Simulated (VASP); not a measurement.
# SiRu (Pm-3m) in VASP: single point with PBEsol

Aim: the single point of SiRu with PBEsol.

Program: VASP 6.6.1. These are calculated values, not measurements. Logs are shortened: lines on timing, memory, paths and dates and some standing lists are left out, and cuts for length are marked.

## 1. The cell of the first run

Symmetry: Pm-3m, No. 221, cubic system. Conventional cell: a = 2.910 Å, b = 2.910 Å, c = 2.910 Å, α = 90.00°, β = 90.00°, γ = 90.00°. Within 3.3 Å of Si (site symmetry m-3m) lie 8 Ru at 2.52 Å and 6 Si at 2.91 Å. Within 3.3 Å of Ru (site symmetry m-3m) lie 8 Si at 2.52 Å and 6 Ru at 2.91 Å.

## 2. Single point, PBEsol

Input file INCAR:

```
PREC = Accurate
ENCUT = 500
EDIFF = 1E-6
ISMEAR = 0
SIGMA = 0.1
LREAL = F
LASPH = T
NELM = 120
ALGO = Normal
ISIF = 2
LWAVE = F
LCHARG = T
GGA = PS
LELF = T
LVHAR = T
NBANDS = 16
GGA_COMPAT = F
```

Input file KPOINTS:

```
Automatic mesh
0
Gamma
  14 14 14
```

Input file POSCAR:

```
SiRu
1.0
    2.9095084197      0.0000000000      0.0000000000
    0.0000000000      2.9095084197      0.0000000000
    0.0000000000      0.0000000000      2.9095084197
Si Ru
1 1
Direct
    0.5000000000      0.5000000000      0.5000000000
    0.0000000000      0.0000000000      0.0000000000
```

Potentials or basis: VASP PAW PBE potentials, release 64 (Si, Ru_pv).

Command:

```sh
> cat potpaw_PBE.64/Si/POTCAR potpaw_PBE.64/Ru_pv/POTCAR > POTCAR
> mpirun -np 1 vasp_std > vasp.out
```

OUTCAR:

```text
PREC = Accurate
   ENCUT = 500
   EDIFF = 1E-6
   ISMEAR = 0
   LREAL = F
   LASPH = T
   NELM = 120
   ISIF = 2
   GGA = PS

 ion  position               nearest neighbor table
   1  0.500  0.500  0.500-   2 2.52   2 2.52   2 2.52   2 2.52   2 2.52   2 2.52   2 2.52   2 2.52

   2  0.000  0.000  0.000-   1 2.52   1 2.52   1 2.52   1 2.52   1 2.52   1 2.52   1 2.52   1 2.52

  LATTYP: Found a simple cubic cell.
 ALAT       =     2.9095084197

  Lattice vectors:

 A1 = (   2.9095084197,   0.0000000000,   0.0000000000)
 A2 = (   0.0000000000,   2.9095084197,   0.0000000000)
 A3 = (   0.0000000000,   0.0000000000,   2.9095084197)

Analysis of symmetry for initial positions (statically):
=====================================================================
 Subroutine PRICEL returns:
 Original cell was already a primitive cell.

 Routine SETGRP: Setting up the symmetry group for a
 simple cubic supercell.

 Subroutine GETGRP returns: Found 48 space group operations
 (whereof 48 operations were pure point group operations)
 out of a pool of 48 trial point group operations.

The static configuration has the point symmetry O_h .

Analysis of symmetry for dynamics (positions and initial velocities):
=====================================================================
 Subroutine PRICEL returns:
 Original cell was already a primitive cell.

 Routine SETGRP: Setting up the symmetry group for a
 simple cubic supercell.

 Subroutine GETGRP returns: Found 48 space group operations
 (whereof 48 operations were pure point group operations)
 out of a pool of 48 trial point group operations.

The dynamic configuration has the point symmetry O_h .

 Subroutine INISYM returns: Found 48 space group operations
 (whereof 48 operations are pure point group operations),
 and found     1 'primitive' translations

----------------------------------------------------------------------------------------

                                     Primitive cell

  volume of cell :      24.6297

  direct lattice vectors                    reciprocal lattice vectors
     2.909508420  0.000000000  0.000000000     0.343700672  0.000000000  0.000000000
     0.000000000  2.909508420  0.000000000     0.000000000  0.343700672  0.000000000
     0.000000000  0.000000000  2.909508420     0.000000000  0.000000000  0.343700672

  length of vectors
     2.909508420  2.909508420  2.909508420     0.343700672  0.343700672  0.343700672

  position of ions in fractional coordinates (direct lattice)
     0.500000000  0.500000000  0.500000000
     0.000000000  0.000000000  0.000000000

  ion indices of the primitive-cell ions
   primitive index   ion index
                 1           1
                 2           2

----------------------------------------------------------------------------------------

 KPOINTS: Automatic mesh

Automatic generation of k-mesh.
 Grid dimensions read from file:
 generate k-points for:   14   14   14

 Generating k-lattice:

  Cartesian coordinates                     Fractional coordinates (reciprocal lattice)
     0.024550048  0.000000000  0.000000000     0.071428571  0.000000000  0.000000000
     0.000000000  0.024550048  0.000000000     0.000000000  0.071428571  0.000000000
     0.000000000  0.000000000  0.024550048     0.000000000  0.000000000  0.071428571

  Length of vectors
     0.024550048  0.024550048  0.024550048

  Shift w.r.t. Gamma in fractional coordinates (k-lattice)
     0.000000000  0.000000000  0.000000000

 Subroutine IBZKPT returns following result:
 ===========================================

 Found    120 irreducible k-points:

 Following reciprocal coordinates:
            Coordinates               Weight
  0.000000  0.000000  0.000000      1.000000
  0.071429  0.000000  0.000000      6.000000
  0.142857  0.000000  0.000000      6.000000
  0.214286  0.000000  0.000000      6.000000
  0.285714  0.000000  0.000000      6.000000
  0.357143  0.000000  0.000000      6.000000
[... 16 lines left out ...]
  0.285714  0.214286  0.000000     24.000000
  0.357143  0.214286  0.000000     24.000000
 [... further k-points ...]
   k-points           NKPTS =    120   k-points in BZ     NKDIM =    120   number of bands    NBANDS=     16
   number of dos      NEDOS =    301   number of ions     NIONS =      2
   total plane-waves  NPLWV =  13824
   dimension x,y,z NGX =    24 NGY =   24 NGZ =   24
   dimension x,y,z NGXF=    48 NGYF=   48 NGZF=   48
   ions per type =               1   1
   NGX,Y,Z   is equivalent  to a cutoff of  13.71, 13.71, 13.71 a.u.
   NGXF,Y,Z  is equivalent  to a cutoff of  27.43, 27.43, 27.43 a.u.
 SYSTEM =  unknown system
   PREC   = accura    normal or accurate (medium, high low for compatibility)
   ISTART =      0    job   : 0-new  1-cont  2-samecut
   ICHARG =      2    charge: 1-file 2-atom 10-const
   ISPIN  =      1    spin polarized calculation?
   LNONCOLLINEAR =      F non collinear calculations
   LSORBIT =      F    spin-orbit coupling
   LASPH  =      T    aspherical Exc in radial PAW
   ENCUT  =  500.0 eV  36.75 Ry    6.06 a.u.   5.30  5.30  5.30*2*pi/ulx,y,z
   NELM   =    120;   NELMIN=  2; NELMDL= -5     # of ELM steps
   EDIFF  = 0.1E-05   stopping-criterion for ELM
   LREAL  =      F    real-space projection
[... 7 lines left out ...]
   TEBEG  =    0.0;   TEEND  =   0.0 temperature during run
   PSTRESS=    0.0 pullay stress
   NELECT =      18.0000    total number of electrons
   NUPDOWN=      -1.0000    fix difference up-down
   EMIN   =  10.00;   EMAX   =-10.00  energy-range for DOS
   EFERMI =   0.00;   METHOD = LEGACY
   ISMEAR =     0;   SIGMA  =   0.10  broadening in eV -4-tet -1-fermi 0-gaus
   EFERMI_NEDOS =   21; number of points for ismear=-14 and -15
   IALGO  =     38    algorithm
   IMIX   =      4    mixing-type and parameters
     AMIX     =   0.40;   BMIX     =  1.00
     AMIX_MAG =   1.60;   BMIX_MAG =  1.00
  volume/ion in A,a.u.               =      12.31        83.10
  Fermi-wavevector in a.u.,A,eV,Ry     =   1.474617  2.786623 29.585824  2.174497
  Thomas-Fermi vector in A             =   2.589367
   LORBIT       =      0    0 simple, 1 ext, 2 COOP (PROOUT), +10 PAW based schemes
   GGA     = PS    functional components
   LHFCALC =     F    Hartree Fock is set to
   AEXX    =    0.0000 exact exchange contribution
   IVDW    =     0    specifies the selected vdW correction
   LEPSILON=     F    determine dielectric tensor
   LRPA    =     F    only Hartree local field effects (RPA)
 non-spin polarized calculation
 Gauss-broadening in eV      SIGMA  =   0.10
  energy-cutoff  :      500.00
  volume of cell :       24.63
 maximum number of plane-waves:       640
 NGX is ok and might be reduce to    24
   NGX = 11   NGY = 11   NGZ = 11

 number of electron      18.0000002 magnetization

 Free energy of the ion-electron system (eV)
  ---------------------------------------------------
  ext. energy  EPLUGINS =         0.00000000
  ---------------------------------------------------
  free energy    TOTEN  =       -17.34944000 eV

  energy without entropy =      -17.34807656  energy(sigma->0) =      -17.34875828

 E-fermi :  13.5426     XC(G=0): -13.3899

 val. band max:       13.5311057901   @ k =   0.5000   0.3571   0.2857
 cond. band min:      13.6176395749   @ k =   0.5000   0.5000   0.4286
 fundamental gap:      0.0865337847
 Fermi energy:        13.5426181597

 k-point     1 :       0.0000    0.0000    0.0000
  band No.  band energies     occupation
      1     -29.3500      2.00000
      2     -29.3500      2.00000
      3     -29.3500      2.00000
      4       0.1790      2.00000
      5       8.2386      2.00000
      6       8.2386      2.00000
[... 8 lines left out ...]
     15      24.3350      0.00000
     16      25.1025      0.00000

 k-point     2 :       0.0714    0.0000    0.0000
  band No.  band energies     occupation
      1     -29.3647      2.00000
      2     -29.3487      2.00000
      3     -29.3487      2.00000
      4       0.2801      2.00000
      5       8.2496      2.00000
      6       8.2803      2.00000
[... 8 lines left out ...]
     15      24.3405      0.00000
     16      25.4380      0.00000

 k-point     3 :       0.1429    0.0000    0.0000
  band No.  band energies     occupation
      1     -29.4057      2.00000
      2     -29.3451      2.00000
      3     -29.3451      2.00000
      4       0.5790      2.00000
      5       8.2306      2.00000
      6       8.4005      2.00000
[... 8 lines left out ...]
     15      24.3487      0.00000
     16      26.5791      0.00000

 k-point     4 :       0.2143    0.0000    0.0000
  band No.  band energies     occupation
      1     -29.4647      2.00000
      2     -29.3399      2.00000
      3     -29.3399      2.00000
      4       1.0633      2.00000
      5       8.0346      2.00000
      6       8.5840      2.00000
[... 8 lines left out ...]
     15      24.3547      0.00000
     16      28.3672      0.00000

 k-point     5 :       0.2857    0.0000    0.0000
  band No.  band energies     occupation
      1     -29.5295      2.00000
      2     -29.3340      2.00000
      3     -29.3340      2.00000
      4       1.7138      2.00000
      5       7.5132      2.00000
      6       8.8031      2.00000
[... 8 lines left out ...]
     15      24.3583      0.00000
     16      26.9107      0.00000

 k-point     6 :       0.3571    0.0000    0.0000
  band No.  band energies     occupation
      1     -29.5874      2.00000
      2     -29.3288      2.00000
      3     -29.3288      2.00000
      4       2.5030      2.00000
      5       6.6834      2.00000
      6       9.0175      2.00000
[... 8 lines left out ...]
     15      24.3563      0.00000
     16      25.4237      0.00000

 k-point     7 :       0.4286    0.0000    0.0000
  band No.  band energies     occupation
      1     -29.6271      2.00000
      2     -29.3251      2.00000
      3     -29.3251      2.00000
      4       3.3779      2.00000
      5       5.7172      2.00000
      6       9.1772      2.00000
[... 8 lines left out ...]
     15      24.0187      0.00000
     16      24.0840      0.00000

 k-point     8 :       0.5000    0.0000    0.0000
  band No.  band energies     occupation
      1     -29.6413      2.00000
      2     -29.3238      2.00000
      3     -29.3238      2.00000
      4       4.0005      2.00000
      5       5.0531      2.00000
      6       9.2369      2.00000
[... 8 lines left out ...]
     15      22.8818      0.00000
     16      24.0471      0.00000

 k-point     9 :       0.0714    0.0714    0.0000
  band No.  band energies     occupation
      1     -29.3642      2.00000
      2     -29.3626      2.00000
      3     -29.3474      2.00000
      4       0.3801      2.00000
      5       8.2822      2.00000
      6       8.3035      2.00000
[... 8 lines left out ...]
     15      24.3426      0.00000
     16      25.7255      0.00000
[... 172 lines left out ...]
 k-point    19 :       0.3571    0.1429    0.0000
  band No.  band energies     occupation
      1     -29.5803      2.00000
      2     -29.3822      2.00000
      3     -29.3239      2.00000
      4       2.7629      2.00000
      5       6.8704      2.00000
      6       9.0876      2.00000
[... 8 lines left out ...]
     15      24.3519      0.00000
     16      25.4159      0.00000

 k-point    20 :       0.4286    0.1429    0.0000
  band No.  band energies     occupation
      1     -29.6197      2.00000
      2     -29.3782      2.00000
      3     -29.3203      2.00000
      4       3.5360      2.00000
      5       6.0047      2.00000
      6       9.3244      2.00000
[... 8 lines left out ...]
     15      24.3498      0.00000
     16      24.4310      0.00000

 k-point    21 :       0.5000    0.1429    0.0000
  band No.  band energies     occupation
      1     -29.6337      2.00000
      2     -29.3768      2.00000
      3     -29.3190      2.00000
      4       4.0060      2.00000
      5       5.4965      2.00000
      6       9.4613      2.00000
[... 8 lines left out ...]
     15      23.9559      0.00000
     16      24.3497      0.00000

 k-point    22 :       0.2143    0.2143    0.0000
  band No.  band energies     occupation
      1     -29.4562      2.00000
      2     -29.4484      2.00000
      3     -29.3298      2.00000
      4       1.8467      2.00000
      5       8.2229      2.00000
      6       8.5960      2.00000
[... 8 lines left out ...]
     15      25.8689      0.00000
     16      26.0271      0.00000

 k-point    23 :       0.2857    0.2143    0.0000
  band No.  band energies     occupation
      1     -29.5161      2.00000
      2     -29.4450      2.00000
      3     -29.3240      2.00000
      4       2.4038      2.00000
      5       7.7555      2.00000
      6       8.7957      2.00000
[... 8 lines left out ...]
     15      24.6452      0.00000
     16      26.3508      0.00000

 k-point    24 :       0.3571    0.2143    0.0000
  band No.  band energies     occupation
      1     -29.5728      2.00000
      2     -29.4387      2.00000
      3     -29.3188      2.00000
      4       3.0470      2.00000
      5       7.0585      2.00000
      6       9.0624      2.00000
[... 8 lines left out ...]
     15      24.3506      0.00000
     16      25.6909      0.00000

 [... further k-points ...]

------------------------ aborting loop because EDIFF is reached ----------------------------------------

  FORCE on cell =-STRESS in cart. coord.  units (eV):
  Direction    XX          YY          ZZ          XY          YZ          ZX
  --------------------------------------------------------------------------------------
  -------------------------------------------------------------------------------------
  Total        0.0340124      0.0340124      0.0340124      0.0000000      0.0000000     -0.0000000
  in kB        2.2125294      2.2125294      2.2125294      0.0000000      0.0000000     -0.0000000
  external PRESSURE =       2.2125294 kB  Pullay stress =       0.0000000 kB

 VOLUME and BASIS-vectors are now :
 -----------------------------------------------------------------------------
  energy-cutoff  :      500.00
  volume of cell :       24.63
      direct lattice vectors                 reciprocal lattice vectors
     2.909508420  0.000000000  0.000000000     0.343700672  0.000000000  0.000000000
     0.000000000  2.909508420  0.000000000     0.000000000  0.343700672  0.000000000
     0.000000000  0.000000000  2.909508420     0.000000000  0.000000000  0.343700672

 POSITION                                       TOTAL-FORCE (eV/Angst)
 -----------------------------------------------------------------------------------
      1.45475      1.45475      1.45475         0.000000      0.000000      0.000000
      0.00000      0.00000      0.00000         0.000000      0.000000      0.000000
 -----------------------------------------------------------------------------------
    total drift:                                0.000000      0.000000      0.000000

  FREE ENERGIE OF THE ION-ELECTRON SYSTEM (eV)
  ---------------------------------------------------
  free  energy   TOTEN  =       -17.3494399996 eV

  energy  without entropy=      -17.3480765634  energy(sigma->0) =      -17.34875828
```

Wall time 45 s (1 thread of Intel Xeon 8259CL, shared host); peak memory 0.17 GiB.

Results:

| Property | Result |
| --- | --- |
| Free energy | -17.3494 eV |
| Pressure | 0.2 GPa |
| Band gap on the k mesh | zero (bands 9 and 10 overlap by 0.97 eV) |

Caveat: the PAW data sets were made with another functional, which shifts forces and pressure a little.
